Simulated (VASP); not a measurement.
The system is ZnSnN2.

```xyz
4
Lattice="1.5837 0.9143 5.1498 -1.5837 0.9143 5.1498 0.0000 -1.8287 5.1498" Properties=species:S:1:pos:R:3 pbc="T T T"
Zn    1.5837    0.9143    5.1498
Sn    0.0000    0.0000    7.7247
N     0.0000    0.0000    3.8078
N     0.0000    0.0000   11.6416
```

Base run:

| Quantity | Value |
| --- | --- |
| Program | VASP 6.6.1 |
| Functional | PBE |
| Potentials or basis | VASP PAW PBE potentials, release 64 (Zn, Sn_d, N) |
| Cutoff | 600 eV |
| k mesh | 6 × 6 × 6 |
| Occupations | gaussian, width 0.01 eV |
| Spin | no spin polarisation |

Its results: band gap on the k mesh 0.80 eV (least direct gap 0.84 eV); pressure 6.7 GPa; largest force 0.178 eV/Å.

Question: The run is repeated on the same cell with these changes: functional from PBE to PBEsol; k mesh from 6 × 6 × 6 to 2 × 2 × 2. What comes out?

Answer: Band gap on the k mesh 0.51 eV; pressure 1.6 GPa; largest force 0.665 eV/Å.

Several settings changed at once.

Caveats: some runs use coarse meshes; semilocal functionals underestimate gaps, and a narrow one can read as zero; spin-orbit coupling is left out, which moves the levels of the heavy elements; the cell stands under pressure (at least some runs); the PAW data sets were made with another functional, which shifts forces and pressure a little (at least some runs).

A k mesh can miss the band edges.

Wall times with 4 atoms in the input: PBEsol single point, 76 s; PBE single point, 2.1 min. They ran on one MPI rank of Intel Xeon 8481C. Launch command: `mpirun -np 1 vasp_std > vasp.out`. This isn't a like-for-like benchmark. The hosts were shared with other jobs.
